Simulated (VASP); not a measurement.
A run of VASP 6.6.1:

INCAR

```
  PREC = Accurate
  ENCUT = 520
  EDIFF = 1E-6
  ISMEAR = 0
  SIGMA = 0.05
  LREAL = False
  LASPH = True
  NELM = 100
  ALGO = Normal
  ISIF = 2
  LWAVE = False
  LCHARG = False
  GGA = PE
  NBANDS = 19
```

Contents of KPOINTS:

```
regular mesh
0
Gamma
  8 8 8
```

File POSCAR:

```
BaSi3
1.0
    4.4817592626      0.0722314674      0.0018436053
    0.0722314674      4.4061453475      0.0512465683
    0.0018436053      0.0512465683      4.4840100804
Ba Si
1 3
Direct
   -0.0055619724     -0.0202425212     -0.0108772652
   -0.0043477014      0.4643422603      0.5057651944
    0.5072137357      0.5207161645      0.0052842582
    0.5026959381      0.0351840964      0.4998278126
```

Potentials or basis: VASP PAW PBE potentials, release 64 (Ba_sv, Si).

Run with:

```sh
$ cat potpaw_PBE.64/Ba_sv/POTCAR potpaw_PBE.64/Si/POTCAR > POTCAR
$ mpirun -np 1 vasp_std > vasp.out
```

Hardware: 1 thread of Intel Xeon 8259CL, with other jobs on the host.

**Question.** Estimate the wall time of this run.

**Answer.** It took 5 min on 1 thread of Intel Xeon 8259CL, on a shared host, peak memory 0.51 GiB. Counts: scf iterations 12, k points 260.
